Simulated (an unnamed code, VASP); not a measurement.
# Sr2TiPd3: VASP beside the unnamed code

```
CELL_PARAMETERS angstrom
5.94675 0.00000 0.00000
-2.97337 5.15003 0.00000
0.00000 0.00000 4.75234
ATOMIC_POSITIONS crystal
Sr 0.33333 0.66667 0.50008
Sr 0.66667 0.33333 0.49992
Ti 0.00000 0.00000 0.50000
Pd 0.50000 0.00000 0.00000
Pd 0.00000 0.50000 0.00000
Pd 0.50000 0.50000 0.00000
```

Alike in both runs: functional PBE; k mesh 6 × 6 × 4; occupations gaussian, width 0.1 eV; no spin polarisation.

The unnamed code relaxed the structure, and its values are those at the end. VASP's run is a single point on that final structure, the one shown.

|  | VASP | unnamed code |
| --- | --- | --- |
| version | VASP 6.6.1 | unnamed code |
| potentials or method | VASP PAW PBE potentials, release 64 (Sr_sv, Ti_sv, Pd) | scalar-relativistic, plane waves, PAW |
| plane-wave cutoff (eV) | 550 | 420 |
| valence electrons in the cell | 62 | 86 |

The unnamed code gave:

| Item | Value |
| --- | --- |
| gap on the k mesh at the Fermi level (eV) | none |
| pressure (GPa) | 0.2 |

What did VASP give for the same quantities?

gap on the k mesh at the Fermi level (eV): none; pressure (GPa): 0.4.

A gap of «none» marks a metal or a gap that the smearing closes. The functional is the same, so the differences come from potentials, cutoffs and numerics. VASP's potentials hold 62 valence electrons a cell and the unnamed code's 86, so a difference there can come from the potentials and not from the codes.

How long it took:

|  | VASP | unnamed code |
| --- | --- | --- |
| wall time | not given | 36 s |
| run on | 4 cores (one MPI rank each) | 1 thread |
| processor | Intel Xeon Platinum 8375C (Ice Lake) | AMD EPYC 9R45 (Zen 5) |
| launch command | `mpirun -np 4 vasp_std > vasp.out` | `dft run input.yaml --threads 1 --pin off --max-ram 2560MiB --backend cpu --events-out ev --progress --plain --runs-dir out` |

Each time is that of a single run on a shared host, so it is rough. The unnamed code's time covers its whole relaxation, of 16 steps. The unnamed code was a development build.
